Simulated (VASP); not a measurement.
# HfB (Fm-3m) in VASP: a series of runs

Runs on HfB. Level: PBE. Tasks: single point.

Everything below comes from runs of VASP 6.6.1. Logs are shortened: lines on timing, memory, paths and dates and some standing lists are left out, and cuts for length are marked.

## (1) The cell of the first run

The structure is cubic, space group Fm-3m (No. 225). Conventional cell: a = 4.834 Å, b = 4.834 Å, c = 4.834 Å, α = 90.00°, β = 90.00°, γ = 90.00°. Hf (site symmetry m-3m) has 6 B at 2.42 Å within 3.2 Å. Within 3.2 Å of B (site symmetry m-3m) lie 6 Hf at 2.42 Å.

## (2) Single point, PBE

INCAR reads:

```
  PREC = Accurate
  ENCUT = 500
  EDIFF = 1E-6
  ISMEAR = -1
  SIGMA = 0.1
  LREAL = F
  LASPH = T
  NELM = 120
  ALGO = Normal
  ISIF = 2
  LWAVE = F
  LCHARG = F
  GGA = PE
  NBANDS = 14
  GGA_COMPAT = F
```

KPOINTS reads:

```
regular mesh
0
Gamma
  9 9 9
```

POSCAR reads:

```
HfB
1.0
    0.0000000000      2.4168589667      2.4168589667
    2.4168589667      0.0000000000      2.4168589667
    2.4168589667      2.4168589667      0.0000000000
Hf B
1 1
Direct
    0.0000000000      0.0000000000      0.0000000000
    0.5000000000      0.5000000000      0.5000000000
```

Potentials or basis: VASP PAW PBE potentials, release 64 (Hf_pv, B).

Launch:

```
$ cat potpaw_PBE.64/Hf_pv/POTCAR potpaw_PBE.64/B/POTCAR > POTCAR
$ mpirun -np 1 vasp_std > vasp.out
```

OUTCAR:

```text
PREC = Accurate
   ENCUT = 500
   EDIFF = 1E-6
   ISMEAR = -1
   LREAL = F
   LASPH = T
   NELM = 120
   ISIF = 2
   GGA = PE

 ion  position               nearest neighbor table
   1  0.000  0.000  0.000-   2 2.42   2 2.42   2 2.42   2 2.42   2 2.42   2 2.42
   2  0.500  0.500  0.500-   1 2.42   1 2.42   1 2.42   1 2.42   1 2.42   1 2.42

  LATTYP: Found a face centered cubic cell.
 ALAT       =     4.8337179334

  Lattice vectors:

 A1 = (   0.0000000000,   2.4168589667,   2.4168589667)
 A2 = (   2.4168589667,   0.0000000000,   2.4168589667)
 A3 = (   2.4168589667,   2.4168589667,   0.0000000000)

Analysis of symmetry for initial positions (statically):
=====================================================================
 Subroutine PRICEL returns:
 Original cell was already a primitive cell.

 Routine SETGRP: Setting up the symmetry group for a
 face centered cubic supercell.

 Subroutine GETGRP returns: Found 48 space group operations
 (whereof 48 operations were pure point group operations)
 out of a pool of 48 trial point group operations.

The static configuration has the point symmetry O_h .

Analysis of symmetry for dynamics (positions and initial velocities):
=====================================================================
 Subroutine PRICEL returns:
 Original cell was already a primitive cell.

 Routine SETGRP: Setting up the symmetry group for a
 face centered cubic supercell.

 Subroutine GETGRP returns: Found 48 space group operations
 (whereof 48 operations were pure point group operations)
 out of a pool of 48 trial point group operations.

The dynamic configuration has the point symmetry O_h .

 Subroutine INISYM returns: Found 48 space group operations
 (whereof 48 operations are pure point group operations),
 and found     1 'primitive' translations

----------------------------------------------------------------------------------------

                                     Primitive cell

  volume of cell :      28.2347

  direct lattice vectors                    reciprocal lattice vectors
     0.000000000  2.416858967  2.416858967    -0.206880090  0.206880090  0.206880090
     2.416858967  0.000000000  2.416858967     0.206880090 -0.206880090  0.206880090
     2.416858967  2.416858967  0.000000000     0.206880090  0.206880090 -0.206880090

  length of vectors
     3.417954729  3.417954729  3.417954729     0.358326827  0.358326827  0.358326827

  position of ions in fractional coordinates (direct lattice)
     0.000000000  0.000000000  0.000000000
     0.500000000  0.500000000  0.500000000

  ion indices of the primitive-cell ions
   primitive index   ion index
                 1           1
                 2           2

----------------------------------------------------------------------------------------

 KPOINTS: regular mesh

Automatic generation of k-mesh.
 Grid dimensions read from file:
 generate k-points for:    9    9    9

 Generating k-lattice:

  Cartesian coordinates                     Fractional coordinates (reciprocal lattice)
    -0.022986677  0.022986677  0.022986677     0.111111111  0.000000000  0.000000000
     0.022986677 -0.022986677  0.022986677     0.000000000  0.111111111  0.000000000
     0.022986677  0.022986677 -0.022986677     0.000000000  0.000000000  0.111111111

  Length of vectors
     0.039814092  0.039814092  0.039814092

  Shift w.r.t. Gamma in fractional coordinates (k-lattice)
     0.000000000  0.000000000  0.000000000

 Subroutine IBZKPT returns following result:
 ===========================================

 Found     35 irreducible k-points:

 Following reciprocal coordinates:
            Coordinates               Weight
  0.000000  0.000000  0.000000      1.000000
  0.111111  0.000000  0.000000      8.000000
  0.222222  0.000000  0.000000      8.000000
  0.333333  0.000000  0.000000      8.000000
  0.444444  0.000000  0.000000      8.000000
  0.111111  0.111111  0.000000      6.000000
[... 16 lines left out ...]
 -0.333333  0.333333  0.000000     12.000000
  0.444444  0.444444  0.000000      6.000000
 [... further k-points ...]
   k-points           NKPTS =     35   k-points in BZ     NKDIM =     35   number of bands    NBANDS=     14
   number of dos      NEDOS =    301   number of ions     NIONS =      2
   total plane-waves  NPLWV =  21952
   dimension x,y,z NGX =    28 NGY =   28 NGZ =   28
   dimension x,y,z NGXF=    56 NGYF=   56 NGZF=   56
   ions per type =               1   1
   NGX,Y,Z   is equivalent  to a cutoff of  13.62, 13.62, 13.62 a.u.
   NGXF,Y,Z  is equivalent  to a cutoff of  27.24, 27.24, 27.24 a.u.
 SYSTEM =  unknown system
   PREC   = accura    normal or accurate (medium, high low for compatibility)
   ISTART =      0    job   : 0-new  1-cont  2-samecut
   ICHARG =      2    charge: 1-file 2-atom 10-const
   ISPIN  =      1    spin polarized calculation?
   LNONCOLLINEAR =      F non collinear calculations
   LSORBIT =      F    spin-orbit coupling
   LASPH  =      T    aspherical Exc in radial PAW
   ENCUT  =  500.0 eV  36.75 Ry    6.06 a.u.   6.23  6.23  6.23*2*pi/ulx,y,z
   NELM   =    120;   NELMIN=  2; NELMDL= -5     # of ELM steps
   EDIFF  = 0.1E-05   stopping-criterion for ELM
   LREAL  =      F    real-space projection
   EDIFFG = 0.1E-04   stopping-criterion for IOM
   NSW    =      0    number of steps for IOM
   IBRION =     -1    ionic relax: 0-MD 1-quasi-New 2-CG
   NFREE  =      0    steps in history (QN), initial steepest desc. (CG)
   ISIF   =      2    stress and relaxation
   ISYM   =      2    0-nonsym 1-usesym 2-fastsym
   POTIM  = 0.5000    time-step for ionic-motion
   TEBEG  =    0.0;   TEEND  =   0.0 temperature during run
   PSTRESS=    0.0 pullay stress
   NELECT =      13.0000    total number of electrons
   NUPDOWN=      -1.0000    fix difference up-down
   EMIN   =  10.00;   EMAX   =-10.00  energy-range for DOS
   EFERMI =   0.00;   METHOD = LEGACY
   ISMEAR =    -1;   SIGMA  =   0.10  broadening in eV -4-tet -1-fermi 0-gaus
   EFERMI_NEDOS =   21; number of points for ismear=-14 and -15
   IALGO  =     38    algorithm
   IMIX   =      4    mixing-type and parameters
     AMIX     =   0.40;   BMIX     =  1.00
     AMIX_MAG =   1.60;   BMIX_MAG =  1.00
  volume/ion in A,a.u.               =      14.12        95.27
  Fermi-wavevector in a.u.,A,eV,Ry     =   1.264138  2.388875 21.742736  1.598046
  Thomas-Fermi vector in A             =   2.397459
   LORBIT       =      0    0 simple, 1 ext, 2 COOP (PROOUT), +10 PAW based schemes
   GGA     = PE    functional components
   LHFCALC =     F    Hartree Fock is set to
   AEXX    =    0.0000 exact exchange contribution
   IVDW    =     0    specifies the selected vdW correction
   LEPSILON=     F    determine dielectric tensor
   LRPA    =     F    only Hartree local field effects (RPA)
 non-spin polarized calculation
  energy-cutoff  :      500.00
  volume of cell :       28.23
 maximum number of plane-waves:       745
 NGX is ok and might be reduce to    28
   NGX = 13   NGY = 13   NGZ = 13

 number of electron      13.0000001 magnetization

 Free energy of the ion-electron system (eV)
  ---------------------------------------------------
  ext. energy  EPLUGINS =         0.00000000
  ---------------------------------------------------
  free energy    TOTEN  =       -17.48200892 eV

  energy without entropy =      -17.44998166  energy(sigma->0) =      -17.46599529

 E-fermi :   4.3016     XC(G=0): -11.6693

 val. band max:        4.2856069763   @ k =   0.3333   0.1111   0.0000
 cond. band min:       4.3838339746   @ k =   0.4444   0.2222   0.0000
 fundamental gap:      0.0982269984
 Fermi energy:         4.3016307086

 k-point     1 :       0.0000    0.0000    0.0000
  band No.  band energies     occupation
      1     -24.7290      2.00000
      2     -24.7290      2.00000
      3     -24.7290      2.00000
      4      -4.8358      2.00000
      5       6.3380      0.00000
      6       6.3380      0.00000
      7       6.3380      0.00000
      8       7.8573      0.00000
      9       7.8573      0.00000
     10       7.8573      0.00000
     11       8.0023      0.00000
     12       8.0023      0.00000
     13      15.2926      0.00000
     14      15.4430      0.00000

 k-point     2 :       0.1111    0.0000    0.0000
  band No.  band energies     occupation
      1     -24.7825      2.00000
      2     -24.7349      2.00000
      3     -24.7349      2.00000
      4      -4.5365      2.00000
      5       5.3477      0.00006
      6       5.8561      0.00000
      7       5.8561      0.00000
      8       6.9580      0.00000
      9       6.9580      0.00000
     10       8.2919      0.00000
     11       9.9923      0.00000
     12       9.9923      0.00000
     13      15.7156      0.00000
     14      16.1886      0.00000

 k-point     3 :       0.2222    0.0000    0.0000
  band No.  band energies     occupation
      1     -24.9153      2.00000
      2     -24.7496      2.00000
      3     -24.7496      2.00000
      4      -3.6950      2.00000
      5       3.7126      1.99448
      6       4.5920      0.10397
      7       4.5920      0.10397
      8       7.6344      0.00000
      9       7.6344      0.00000
     10       8.7322      0.00000
     11      12.3151      0.00000
     12      12.3151      0.00000
     13      16.2649      0.00000
     14      17.8090      0.00000

 k-point     4 :       0.3333    0.0000    0.0000
  band No.  band energies     occupation
      1     -25.0619      2.00000
      2     -24.7663      2.00000
      3     -24.7663      2.00000
      4      -2.4598      2.00000
      5       2.0735      2.00000
      6       3.6715      1.99634
      7       3.6715      1.99634
      8       8.7522      0.00000
      9       8.7522      0.00000
     10       9.3206      0.00000
     11      14.6201      0.00000
     12      14.6201      0.00000
     13      14.7987      0.00000
     14      18.6261      0.00000

 k-point     5 :       0.4444    0.0000    0.0000
  band No.  band energies     occupation
      1     -25.1552      2.00000
      2     -24.7771      2.00000
      3     -24.7771      2.00000
      4      -1.0164      2.00000
      5       0.5087      2.00000
      6       3.2017      1.99997
      7       3.2017      1.99997
      8       9.7705      0.00000
      9       9.7705      0.00000
     10      10.3572      0.00000
     11      12.5775      0.00000
[... 276 lines left out ...]
 k-point    22 :      -0.4444    0.3333    0.0000
  band No.  band energies     occupation
      1     -25.0792      2.00000
      2     -24.9479      2.00000
      3     -24.8530      2.00000
      4      -1.4940      2.00000
      5       2.2454      2.00000
      6       3.0421      1.99999
      7       4.6513      0.05883
      8       6.8446      0.00000
      9      10.4411      0.00000
     10      11.0038      0.00000
     11      12.3680      0.00000
     12      13.2394      0.00000
     13      16.4191      0.00000
     14      18.0746      0.00000

 k-point    23 :      -0.3333    0.3333    0.0000
  band No.  band energies     occupation
      1     -25.0225      2.00000
      2     -25.0145      2.00000
      3     -24.8259      2.00000
      4      -1.0014      2.00000
      5       1.4708      2.00000
      6       2.9273      2.00000
      7       3.9683      1.93110
      8       8.0116      0.00000
      9       9.6824      0.00000
     10      11.1713      0.00000
     11      12.4509      0.00000
     12      14.4717      0.00000
     13      16.9438      0.00000
     14      17.8800      0.00000

 k-point    24 :       0.4444    0.4444    0.0000
  band No.  band energies     occupation
      1     -25.1179      2.00000
      2     -24.8821      2.00000
      3     -24.8821      2.00000
      4      -2.0925      2.00000
      5       2.8444      2.00000
      6       3.5710      1.99866
      7       6.1594      0.00000
      8       6.1594      0.00000
      9       9.6181      0.00000
     10      11.1332      0.00000
     11      11.1332      0.00000
     12      12.4574      0.00000
     13      15.7475      0.00000
     14      18.6643      0.00000

 [... further k-points ...]
[... 5 lines left out ...]
  --------------------------------------------------------------------------------------
  -------------------------------------------------------------------------------------
  Total        0.0234245      0.0234245      0.0234245      0.0000000      0.0000000      0.0000000
  in kB        1.3292204      1.3292204      1.3292204      0.0000000      0.0000000      0.0000000
  external PRESSURE =       1.3292204 kB  Pullay stress =       0.0000000 kB

 VOLUME and BASIS-vectors are now :
 -----------------------------------------------------------------------------
  energy-cutoff  :      500.00
  volume of cell :       28.23
      direct lattice vectors                 reciprocal lattice vectors
     0.000000000  2.416858967  2.416858967    -0.206880090  0.206880090  0.206880090
     2.416858967  0.000000000  2.416858967     0.206880090 -0.206880090  0.206880090
     2.416858967  2.416858967  0.000000000     0.206880090  0.206880090 -0.206880090

 POSITION                                       TOTAL-FORCE (eV/Angst)
 -----------------------------------------------------------------------------------
      0.00000      0.00000      0.00000         0.000000      0.000000     -0.000000
      2.41686      2.41686      2.41686         0.000000      0.000000      0.000000
 -----------------------------------------------------------------------------------
    total drift:                               -0.000000      0.000000      0.000000

  FREE ENERGIE OF THE ION-ELECTRON SYSTEM (eV)
  ---------------------------------------------------
  free  energy   TOTEN  =       -17.4820089167 eV

  energy  without entropy=      -17.4499816648  energy(sigma->0) =      -17.46599529
```

It took 16 s on 1 thread of Intel Xeon Platinum 8488C (Sapphire Rapids), shared host; peak memory 0.16 GiB.

Results:

```
Free energy : -17.4820 eV
Pressure    : 0.1 GPa
```

Caveat: spin-orbit coupling is left out, which moves the levels of the heavy elements.

(Continued in part 2 of 2.)
